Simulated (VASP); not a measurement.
# C (P6_3/mmc) in VASP: further runs

C is run at these levels: LDA; tasks: single point.

Program: VASP 6.6.1. These are calculated values, not measurements. Logs are shortened: lines on timing, memory, paths and dates and some standing lists are left out, and cuts for length are marked.

## 1. The cell of the first run

The structure is hexagonal, space group P6_3/mmc (No. 194). The conventional cell has a = 2.402 Å, b = 2.402 Å, c = 8.789 Å, α = 90.00°, β = 90.00°, γ = 120.00°. C (site symmetry 3m) has 4 C at 1.51 to 1.54 Å within 2.0 Å. Within 2.0 Å of C (site symmetry 3m) lie 4 C at 1.54 to 1.56 Å.

## 2. Single point, LDA (atoms displaced along a vibrational mode, the cell strained)

File INCAR:

```
ALGO = Normal ; EDIFF = 1E-6
ENCUT = 520 ; ISIF = 2
ISMEAR = 0 ; LASPH = True
LCHARG = False ; LREAL = False
LWAVE = False ; NBANDS = 26
NELM = 60 ; PREC = Accurate
SIGMA = 0.05
```

File KPOINTS:

```
k-points
0
Gamma
  12 12 4
```

File POSCAR:

```
C
1.0
    2.4024880687      0.0000000000      0.0000000000
   -1.2012440343      2.0806156998      0.0000000000
    0.0000000000      0.0000000000      8.7892647126
C
8
Direct
    0.0000000000      0.0000000000      0.0856321665
    0.0000000000      0.0000000000      0.5856321665
    0.0000000000      0.0000000000      0.4143678335
    0.0000000000      0.0000000000      0.9143678335
    0.3333333333      0.6666666667      0.1612235000
    0.6666666667      0.3333333333      0.6612235000
    0.3333333333      0.6666666667      0.3387765000
    0.6666666667      0.3333333333      0.8387765000
```

Potentials or basis: VASP PAW LDA potentials, release 64 (C).

On the command line:

```bash
$ cat potpaw_LDA.64/C/POTCAR > POTCAR
$ mpirun -np 1 vasp_std > vasp.out
```

OUTCAR:

```text
EDIFF = 1E-6
   ENCUT = 520
   ISIF = 2
   ISMEAR = 0
   LASPH = True
   LREAL = False
   NELM = 60
   PREC = Accurate

 ion  position               nearest neighbor table
   1  0.000  0.000  0.086-   4 1.51   5 1.54   5 1.54   5 1.54
   2  0.000  0.000  0.586-   3 1.51   6 1.54   6 1.54   6 1.54
   3  0.000  0.000  0.414-   2 1.51   7 1.54   7 1.54   7 1.54
   4  0.000  0.000  0.914-   1 1.51   8 1.54   8 1.54   8 1.54
   5  0.333  0.667  0.161-   1 1.54   1 1.54   1 1.54   7 1.56
   6  0.667  0.333  0.661-   2 1.54   2 1.54   2 1.54   8 1.56
   7  0.333  0.667  0.339-   3 1.54   3 1.54   3 1.54   5 1.56
   8  0.667  0.333  0.839-   4 1.54   4 1.54   4 1.54   6 1.56

  LATTYP: Found a hexagonal cell.
 ALAT       =     2.4024880687
 C/A-ratio  =     3.6584009832

  Lattice vectors:

 A1 = (   2.4024880687,   0.0000000000,   0.0000000000)
 A2 = (  -1.2012440343,   2.0806156998,   0.0000000000)
 A3 = (   0.0000000000,   0.0000000000,   8.7892647126)

Analysis of symmetry for initial positions (statically):
=====================================================================
 Subroutine PRICEL returns:
 Original cell was already a primitive cell.

 Routine SETGRP: Setting up the symmetry group for a
 hexagonal supercell.

 Subroutine GETGRP returns: Found 24 space group operations
 (whereof 12 operations were pure point group operations)
 out of a pool of 24 trial point group operations.

The static configuration has the point symmetry D_3d.
 The point group associated with its full space group is D_6h.

Analysis of symmetry for dynamics (positions and initial velocities):
=====================================================================
 Subroutine PRICEL returns:
 Original cell was already a primitive cell.

 Routine SETGRP: Setting up the symmetry group for a
 hexagonal supercell.

 Subroutine GETGRP returns: Found 24 space group operations
 (whereof 12 operations were pure point group operations)
 out of a pool of 24 trial point group operations.

The dynamic configuration has the point symmetry D_3d.
 The point group associated with its full space group is D_6h.

 Subroutine INISYM returns: Found 24 space group operations
 (whereof 12 operations are pure point group operations),
 and found     1 'primitive' translations

----------------------------------------------------------------------------------------

                                     Primitive cell

  volume of cell :      43.9345

  direct lattice vectors                    reciprocal lattice vectors
     2.402488069  0.000000000  0.000000000     0.416235158  0.240313480  0.000000000
    -1.201244034  2.080615700  0.000000000     0.000000000  0.480626961  0.000000000
     0.000000000  0.000000000  8.789264713     0.000000000  0.000000000  0.113775160

  length of vectors
     2.402488069  2.402488069  8.789264713     0.480626961  0.480626961  0.113775160

  position of ions in fractional coordinates (direct lattice)
     0.000000000  0.000000000  0.085632166
     0.000000000  0.000000000  0.585632166
     0.000000000  0.000000000  0.414367834
     0.000000000  0.000000000  0.914367834
     0.333333333  0.666666667  0.161223500
     0.666666667  0.333333333  0.661223500
     0.333333333  0.666666667  0.338776500
     0.666666667  0.333333333  0.838776500

  ion indices of the primitive-cell ions
   primitive index   ion index
                 1           1
                 2           2
                 3           3
                 4           4
                 5           5
                 6           6
                 7           7
                 8           8

----------------------------------------------------------------------------------------

 KPOINTS: k-points

Automatic generation of k-mesh.
 Grid dimensions read from file:
 generate k-points for:   12   12    4

 Generating k-lattice:

  Cartesian coordinates                     Fractional coordinates (reciprocal lattice)
     0.034686263  0.020026123  0.000000000     0.083333333  0.000000000  0.000000000
     0.000000000  0.040052247  0.000000000     0.000000000  0.083333333  0.000000000
     0.000000000  0.000000000  0.028443790     0.000000000  0.000000000  0.250000000

  Length of vectors
     0.040052247  0.040052247  0.028443790

  Shift w.r.t. Gamma in fractional coordinates (k-lattice)
     0.000000000  0.000000000  0.000000000

 Subroutine IBZKPT returns following result:
 ===========================================

 Found     57 irreducible k-points:

 Following reciprocal coordinates:
            Coordinates               Weight
  0.000000  0.000000  0.000000      1.000000
  0.083333  0.000000  0.000000      6.000000
  0.166667  0.000000  0.000000      6.000000
  0.250000  0.000000  0.000000      6.000000
  0.333333  0.000000  0.000000      6.000000
  0.416667  0.000000  0.000000      6.000000
[... 16 lines left out ...]
  0.250000  0.000000  0.250000     12.000000
  0.333333  0.000000  0.250000     12.000000
 [... further k-points ...]
   k-points           NKPTS =     57   k-points in BZ     NKDIM =     57   number of bands    NBANDS=     26
   number of dos      NEDOS =    301   number of ions     NIONS =      8
   total plane-waves  NPLWV =  22680
   dimension x,y,z NGX =    18 NGY =   18 NGZ =   70
   dimension x,y,z NGXF=    36 NGYF=   36 NGZF=  140
   ions per type =               8
   NGX,Y,Z   is equivalent  to a cutoff of  12.46, 12.46, 13.24 a.u.
   NGXF,Y,Z  is equivalent  to a cutoff of  24.91, 24.91, 26.48 a.u.
 SYSTEM =  unknown system
   PREC   = accura    normal or accurate (medium, high low for compatibility)
   ISTART =      0    job   : 0-new  1-cont  2-samecut
   ICHARG =      2    charge: 1-file 2-atom 10-const
   ISPIN  =      1    spin polarized calculation?
   LNONCOLLINEAR =      F non collinear calculations
   LSORBIT =      F    spin-orbit coupling
   LASPH  =      T    aspherical Exc in radial PAW
   ENCUT  =  520.0 eV  38.22 Ry    6.18 a.u.   4.47  4.47 16.34*2*pi/ulx,y,z
   NELM   =     60;   NELMIN=  2; NELMDL= -5     # of ELM steps
   EDIFF  = 0.1E-05   stopping-criterion for ELM
   LREAL  =      F    real-space projection
   EDIFFG = 0.1E-04   stopping-criterion for IOM
   NSW    =      0    number of steps for IOM
   IBRION =     -1    ionic relax: 0-MD 1-quasi-New 2-CG
   NFREE  =      0    steps in history (QN), initial steepest desc. (CG)
   ISIF   =      2    stress and relaxation
   ISYM   =      2    0-nonsym 1-usesym 2-fastsym
   POTIM  = 0.5000    time-step for ionic-motion
   TEBEG  =    0.0;   TEEND  =   0.0 temperature during run
   PSTRESS=    0.0 pullay stress
   NELECT =      32.0000    total number of electrons
   NUPDOWN=      -1.0000    fix difference up-down
   EMIN   =  10.00;   EMAX   =-10.00  energy-range for DOS
   EFERMI =   0.00;   METHOD = LEGACY
   ISMEAR =     0;   SIGMA  =   0.05  broadening in eV -4-tet -1-fermi 0-gaus
   EFERMI_NEDOS =   21; number of points for ismear=-14 and -15
   IALGO  =     38    algorithm
   IMIX   =      4    mixing-type and parameters
     AMIX     =   0.40;   BMIX     =  1.00
     AMIX_MAG =   1.60;   BMIX_MAG =  1.00
  volume/ion in A,a.u.               =       5.49        37.06
  Fermi-wavevector in a.u.,A,eV,Ry     =   1.472955  2.783482 29.519169  2.169598
  Thomas-Fermi vector in A             =   2.587907
   LORBIT       =      0    0 simple, 1 ext, 2 COOP (PROOUT), +10 PAW based schemes
   GGA     = CA    functional components
   LHFCALC =     F    Hartree Fock is set to
   AEXX    =    0.0000 exact exchange contribution
   IVDW    =     0    specifies the selected vdW correction
   LEPSILON=     F    determine dielectric tensor
   LRPA    =     F    only Hartree local field effects (RPA)
 non-spin polarized calculation
 Gauss-broadening in eV      SIGMA  =   0.05
  energy-cutoff  :      520.00
  volume of cell :       43.93
 maximum number of plane-waves:      1215
 NGX is ok and might be reduce to    18

 number of electron      32.0000006 magnetization

 Free energy of the ion-electron system (eV)
  ---------------------------------------------------
  ext. energy  EPLUGINS =         0.00000000
  ---------------------------------------------------
  free energy    TOTEN  =       -78.77472736 eV

  energy without entropy =      -78.77472736  energy(sigma->0) =      -78.77472736

 E-fermi :  11.8420     XC(G=0): -13.6782

 val. band max:       11.5749499333   @ k =   0.0000   0.0000   0.0000
 cond. band min:      13.7012530172   @ k =   0.3333   0.3333   0.5000
 fundamental gap:      2.1263030839
 Fermi energy:        11.8419679838

 k-point     1 :       0.0000    0.0000    0.0000
  band No.  band energies     occupation
      1     -11.5331      2.00000
      2     -10.1803      2.00000
      3      -9.9084      2.00000
      4      -6.6503      2.00000
      5      -4.1815      2.00000
      6       1.5767      2.00000
[... 18 lines left out ...]
     25      20.0954      0.00000
     26      20.0979      0.00000

 k-point     2 :       0.0833    0.0000    0.0000
  band No.  band energies     occupation
      1     -11.3435      2.00000
      2      -9.9929      2.00000
      3      -9.7214      2.00000
      4      -6.4767      2.00000
      5      -4.0021      2.00000
      6       1.7007      2.00000
[... 18 lines left out ...]
     25      20.4057      0.00000
     26      20.5694      0.00000

 k-point     3 :       0.1667    0.0000    0.0000
  band No.  band energies     occupation
      1     -10.7755      2.00000
      2      -9.4329      2.00000
      3      -9.1623      2.00000
      4      -5.9575      2.00000
      5      -3.4722      2.00000
      6       2.0455      2.00000
[... 572 lines left out ...]
 k-point    23 :       0.2500    0.0000    0.2500
  band No.  band energies     occupation
      1      -9.7430      2.00000
      2      -9.0172      2.00000
      3      -7.5636      2.00000
      4      -5.6644      2.00000
      5      -1.9230      2.00000
      6       1.0195      2.00000
[... 18 lines left out ...]
     25      20.6716      0.00000
     26      22.0165      0.00000

 k-point    24 :       0.3333    0.0000    0.2500
  band No.  band energies     occupation
      1      -8.4443      2.00000
      2      -7.7298      2.00000
      3      -6.3058      2.00000
      4      -4.4628      2.00000
      5      -1.0086      2.00000
      6       0.5181      2.00000
[... 18 lines left out ...]
     25      20.2000      0.00000
     26      21.4771      0.00000

 [... further k-points ...]
[... 5 lines left out ...]
  --------------------------------------------------------------------------------------
  -------------------------------------------------------------------------------------
  Total       13.0729175     13.0729175    -23.6727829      0.0000000      0.0000000      0.0000000
  in kB      476.7354518    476.7354518   -863.2850925      0.0000000      0.0000000      0.0000000
  external PRESSURE =      30.0619371 kB  Pullay stress =       0.0000000 kB

 VOLUME and BASIS-vectors are now :
 -----------------------------------------------------------------------------
  energy-cutoff  :      520.00
  volume of cell :       43.93
      direct lattice vectors                 reciprocal lattice vectors
     2.402488069  0.000000000  0.000000000     0.416235158  0.240313480  0.000000000
    -1.201244034  2.080615700  0.000000000     0.000000000  0.480626961  0.000000000
     0.000000000  0.000000000  8.789264713     0.000000000  0.000000000  0.113775160

 POSITION                                       TOTAL-FORCE (eV/Angst)
 -----------------------------------------------------------------------------------
      0.00000      0.00000      0.75264         0.000000     -0.000000      4.591699
      0.00000      0.00000      5.14728        -0.000000      0.000000      4.591699
      0.00000      0.00000      3.64199        -0.000000     -0.000000     -4.591699
      0.00000      0.00000      8.03662         0.000000      0.000000     -4.591699
     -0.00000      1.38708      1.41704         0.000000     -0.000000     -3.580600
      1.20124      0.69354      5.81167        -0.000000      0.000000     -3.580600
     -0.00000      1.38708      2.97760         0.000000      0.000000      3.580600
      1.20124      0.69354      7.37223         0.000000      0.000000      3.580600
 -----------------------------------------------------------------------------------
    total drift:                               -0.000000      0.000000      0.000000

  FREE ENERGIE OF THE ION-ELECTRON SYSTEM (eV)
  ---------------------------------------------------
  free  energy   TOTEN  =       -78.7747273594 eV

  energy  without entropy=      -78.7747273594  energy(sigma->0) =      -78.77472736
```

Run time: 65 s. Hardware: 1 thread of AMD EPYC (Zen 3), shared host; peak memory 0.13 GiB.

What came out:

```yaml
Free_energy: -78.7747 eV
Pressure: 3.0 GPa
Largest_force: 4.592 eV/Å
Band_gap_on_the_k_mesh: 2.13 eV (least direct gap 3.39 eV)
```

Forces in eV/Å, atoms in the order of the input:
```
C    0.000  0.000  4.592
C    0.000  0.000  4.592
C    0.000  0.000 -4.592
C    0.000  0.000 -4.592
C    0.000  0.000 -3.581
C    0.000  0.000 -3.581
C    0.000  0.000  3.581
C    0.000  0.000  3.581
```

Caveat: the cell differs from its parent crystal (atoms displaced along a vibrational mode, the cell strained); the stress differs along the axes, from -86 to 48 GPa; forces of over 1 eV/Å act on the atoms, so gaps and moduli don't describe the material at rest. A k mesh can miss the band edges.

## 3. Single point, LDA (atoms displaced along a vibrational mode, the cell strained)

File INCAR:

```
PREC = Accurate
ENCUT = 520
EDIFF = 1E-6
ISMEAR = 0
SIGMA = 0.05
LREAL = F
LASPH = T
NELM = 60
ALGO = Normal
ISIF = 2
LWAVE = F
LCHARG = F
NBANDS = 26
```

File KPOINTS:

```
Automatic mesh
0
Gamma
  12 12 4
```

File POSCAR:

```
C
1.0
    2.4024880687      0.0000000000      0.0000000000
   -1.2012440343      2.0806156998      0.0000000000
    0.0000000000      0.0000000000      8.7892647126
C
8
Direct
    0.0000000000      0.0000000000      0.0885539126
    0.0000000000      0.0000000000      0.5885539126
    0.0000000000      0.0000000000      0.4114460874
    0.0000000000      0.0000000000      0.9114460874
    0.3333333333      0.6666666667      0.1589518456
    0.6666666667      0.3333333333      0.6589518456
    0.3333333333      0.6666666667      0.3410481544
    0.6666666667      0.3333333333      0.8410481544
```

Potentials or basis: VASP PAW LDA potentials, release 64 (C).

On the command line:

```bash
$ cat potpaw_LDA.64/C/POTCAR > POTCAR
$ mpirun -np 1 vasp_std > vasp.out
```

It took 38 s on 1 thread of Intel Xeon Platinum 8375C at 2.90GHz (Ice Lake), shared host; peak memory 0.16 GiB.

Results (log left out):

```
Free energy            : -79.3681 eV
Pressure               : 4.4 GPa
Largest force          : 2.623 eV/Å
Band gap on the k mesh : 3.04 eV (least direct gap 3.07 eV)
```

Forces on the atoms (eV/Å):
```
C    0.000  0.000  2.623
C    0.000  0.000  2.623
C    0.000  0.000 -2.623
C    0.000  0.000 -2.623
C    0.000  0.000 -2.078
C    0.000  0.000 -2.078
C    0.000  0.000  2.078
C    0.000  0.000  2.078
```

Stress tensor (GPa, compression positive):
```
 48.25   0.00   0.00
  0.00  48.25   0.00
  0.00   0.00 -83.41
```

Levels at points of the mesh, in eV from the valence-band top:
```tsv
k point	band 13	band 14	band 15	band 16	band 17	band 18	band 19	band 20
(0.00, 0.00, 0.00)	-1.48	-1.48	0.00	0.00	3.07	5.31	5.31	7.18
(0.50, 0.00, 0.00)	-5.28	-5.20	-5.04	-3.47	3.33	4.43	5.42	6.36
(0.00, 0.00, 0.50)	-0.53	-0.53	-0.53	-0.53	5.41	5.41	6.00	6.00
(0.50, 0.00, 0.50)	-5.98	-5.98	-4.03	-4.03	4.56	4.56	5.61	5.61
```

Caveat: the cell differs from its parent crystal (atoms displaced along a vibrational mode, the cell strained); the stress differs along the axes, from -83 to 48 GPa; forces of over 1 eV/Å act on the atoms, so gaps and moduli don't describe the material at rest.

(Part 1 of 2 ends here.)
